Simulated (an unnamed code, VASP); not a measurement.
Two plane-wave programs on Mn

```xyz
2
Lattice="2.5152 0.0000 0.0000 -1.2576 2.1782 0.0000 0.0000 0.0000 4.0683" Properties=species:S:1:pos:R:3 pbc="T T T"
Mn    0.0000    1.4521    1.0171
Mn    1.2576    0.7261    3.0512
```

Alike in both runs: task single point; functional PBEsol; k mesh 17 × 17 × 9; occupations fermi-dirac, width 0.05 eV; collinear spin.

```csv
,VASP,unnamed code
version,VASP 6.6.1,unnamed code
potentials or method,"VASP PAW PBE potentials, release 64 (Mn_pv)","plane waves (420 eV) with PAW, scalar-relativistic"
plane-wave cutoff (eV),500,420
valence electrons in the cell,26,30
```

```tsv
	VASP	unnamed code	unnamed code less VASP
pressure (GPa)	-18.4	-18.6	-0.17
traceless stress, the component that is largest in VASP (GPa)	0.25	0.27	+0.019
net moment per atom (μB)	0.00	0.00	0.000
size of the moment on the site where the two differ most (μB)	0.61	0.54	-0.065
```

VASP's potentials were made for PBE, not for PBEsol, and the unnamed code warns of the same on its side. Site moments also hang on the region over which each program counts them. The functional is the same, so the differences come from potentials, cutoffs and numerics. VASP's potentials hold 26 valence electrons a cell and the unnamed code's 30, so a difference there can come from the potentials and not from the codes.

Cost of the runs:

|  | VASP | unnamed code |
| --- | --- | --- |
| wall time | not given | 19 s |
| run on | 1 core | 2 threads |
| processor | virtual AMD Turin | Intel Xeon Platinum 8259CL (Skylake/Cascade Lake) |
| launch command | `mpirun -np 1 vasp_std > vasp.out` | not recorded |

Each run was timed once on a shared host, so it is rough. A time includes anything else that the run computed. The unnamed code was a development build.
